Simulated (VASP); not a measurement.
# HF in VASP: further runs, part 2 of 2

VASP 6.6.1. Earlier steps stand in the parts before.

## 3. Single point, PBE+D3(BJ)

File INCAR:

```
SYSTEM = HF
PREC = Accurate
ENCUT = 520
EDIFF = 1E-6
ISMEAR = -1
SIGMA = 0.05
LREAL = .FALSE.
LASPH = .TRUE.
NELM = 120
ALGO = Normal
ISIF = 2
LWAVE = .FALSE.
LCHARG = .FALSE.
GGA = PE
IVDW = 12
NBANDS = 46
GGA_COMPAT = .FALSE.
```

File KPOINTS:

```
regular mesh
0
G
  1 1 1
  0 0 0
```

File POSCAR:

```
HF
1.0
    6.4792240000      0.0000000000      0.0000000000
    0.0000000000      6.4792240000      0.0000000000
    0.0000000000      0.0000000000      6.4792240000
F H
8 8
Direct
    1.0069261381      0.0067446349      0.4046780911
    0.7430056439      0.0911528911      1.0817344793
   -0.0719530610      0.5606535597      0.5855639503
    0.8416285654      0.4555946823      0.2012741032
    0.5955034121     -0.1911185661      0.7466326214
    0.3151457644      0.6470990971      0.9093990268
   -0.0535403622      0.7083718668      0.9530153611
    0.5921079438      0.8038308291      0.2738136542
    0.9264535383      0.0592663566      0.2985079695
    0.7968855530     -0.0212988469      1.0312191707
   -0.0913998343      0.5279490260      0.4379999827
    0.9368251507      0.5262512918      0.1148131319
    0.6915797324     -0.1683071923      0.6348754110
    0.4045391856      0.7234199651      0.8156223647
    0.0897947038      0.6971050854      0.9185359234
    0.6656661353      0.6879990567      0.2364789364
```

Potentials or basis: VASP PAW PBE potentials, release 64 (F, H).

Run with:

```sh
$ cat potpaw_PBE.64/F/POTCAR potpaw_PBE.64/H/POTCAR > POTCAR
$ mpirun -np 1 vasp_gam > vasp.out
```

Wall time 32 s (1 thread of Intel Xeon 8481C, shared host); peak memory 0.3 GiB.

The run converged. Its results:

| Property | Result |
| --- | --- |
| Free energy | -64.8243 eV |
| Pressure | 2.0 GPa |
| Largest force | 5.346 eV/Å |
| Dispersion energy per atom | -0.020 eV |

Forces in eV/Å, atoms in the order of the input:
```
F    0.633 -0.464  0.894
F   -1.505  4.593  1.790
F   -0.255 -0.193 -1.554
F   -0.323 -0.272  1.164
F    1.009  0.751 -0.762
F   -0.447 -0.036 -0.012
F   -0.619  0.343  0.513
F   -0.798  0.764  0.748
H   -0.851  0.563 -0.847
H    1.828 -4.509 -2.215
H    0.195  0.037  1.419
H   -0.004  0.530 -0.825
H   -0.616 -0.429  0.369
H   -0.041 -0.293  0.141
H    1.231  0.014 -0.440
H    0.563 -1.400 -0.383
```

Stress tensor (GPa, compression positive):
```
 1.57 -0.34 -1.04
-0.34  3.38  0.20
-1.04  0.20  0.93
```

Levels at points of the mesh, in eV from the Fermi level:
| k point | band 28 | band 29 | band 30 | band 31 | band 32 | band 33 | band 34 | band 35 | band 36 | band 37 |
| --- | --- | --- | --- | --- | --- | --- | --- | --- | --- | --- |
| (0.00, 0.00, 0.00) | -1.63 | -1.55 | -1.43 | -1.36 | -1.29 | 5.50 | 8.29 | 8.92 | 9.28 | 9.54 |

Caveat: the k points lie up to 0.97 Å⁻¹ apart, too coarse for converged energies, forces and pressures; the atoms stand as in a frame of molecular dynamics.

## 4. Single point, PBE+D3(BJ)

File INCAR:

```
PREC = Accurate
ENCUT = 520
EDIFF = 1E-6
ISMEAR = -1
SIGMA = 0.05
LREAL = F
LASPH = T
NELM = 120
ALGO = Normal
ISIF = 2
LWAVE = F
LCHARG = T
GGA = PE
IVDW = 12
LELF = T
LVHAR = T
NBANDS = 46
GGA_COMPAT = F
```

File KPOINTS:

```
regular mesh
0
Gamma
  1 1 1
```

File POSCAR:

```
HF
1.0
    6.4792240000      0.0000000000      0.0000000000
    0.0000000000      6.4792240000      0.0000000000
    0.0000000000      0.0000000000      6.4792240000
F H
8 8
Direct
    1.0206777849     -0.0218544690      0.3542862540
    0.8531731578      0.0627698626      1.0228694053
   -0.0731723429      0.3500419186      0.7800779846
    0.9876182703      0.4930683057      0.3500419186
    0.3743195173      0.0510554968      0.6035444985
    0.5330113606      0.5562394509      0.9322258345
    0.1924458855      0.6262941365      1.0483199840
    0.5638329528      0.5892680975      0.4506403853
    0.9427517863      0.0360537003      0.2528852221
    0.8759227957      0.1506661909      0.9166221140
   -0.0533860228      0.3644417912      0.6318194895
    1.0711004898      0.6096100397      0.3231251150
    0.2706805630      0.0691132148      0.4924663818
    0.5171143952      0.5748836589      0.7851711872
    0.3414297762      0.6271584375      1.0191189562
    0.6990343288      0.5866906284      0.3941675732
```

Run with:

```sh
$ cat potpaw_PBE.64/F/POTCAR potpaw_PBE.64/H/POTCAR > POTCAR
$ mpirun -np 1 vasp_gam > vasp.out
```

It took 30 s on 1 thread of Intel Xeon 8481C, shared host; peak memory 0.3 GiB.

Results (log left out):

- Free energy: -65.1136 eV
- Pressure: 0.0 GPa
- Largest force: 3.283 eV/Å
- Dispersion energy per atom: -0.018 eV

Forces in eV/Å, atoms in the order of the input:
```
F    1.697 -1.142  2.568
F   -0.830 -2.152  2.323
F    0.147  0.229 -1.461
F   -0.734 -0.336  0.791
F   -1.356  0.353 -1.488
F    0.459  0.122 -1.147
F    0.292  0.460  0.229
F    0.136  0.015  0.178
H   -1.327  1.079 -2.404
H    0.606  2.112 -2.246
H   -0.064 -0.060  1.075
H    0.373  0.195 -0.609
H    1.220 -0.445  1.408
H    0.303 -0.135  0.585
H   -0.911 -0.220  0.168
H   -0.011 -0.074  0.029
```

Stress tensor (GPa, compression positive):
```
-0.08 -0.08 -0.40
-0.08  0.63 -1.17
-0.40 -1.17 -0.49
```

Levels at points of the mesh, in eV from the Fermi level:
| k point | band 30 | band 31 | band 32 | band 33 | band 34 | band 35 |
| --- | --- | --- | --- | --- | --- | --- |
| (0.00, 0.00, 0.00) | -1.47 | -1.41 | -1.24 | 4.98 | 7.75 | 8.24 |

Caveat: the k points lie up to 0.97 Å⁻¹ apart, too coarse for converged energies, forces and pressures.

## 5. Summary

| cell | pressure (GPa) | largest force (eV/Å) |
| --- | --- | --- |
| as given, atomic positions A | 1.2 | 4.74 |
| as given, atomic positions B | 2.0 | 5.35 |
| as given, atomic positions C | 0.0 | 3.28 |

Alike in all rows: task single point; level PBE+D3(BJ); potentials or basis VASP PAW PBE potentials, release 64 (F, H); no spin polarisation; k mesh 1 × 1 × 1; cutoff (eV) 520; smearing fermi-dirac 0.05 eV.

Caveats: all runs use coarse meshes; the atoms stand as in a frame of molecular dynamics (at least some runs).

Absolute energies hang on the potentials; compare differences alone.
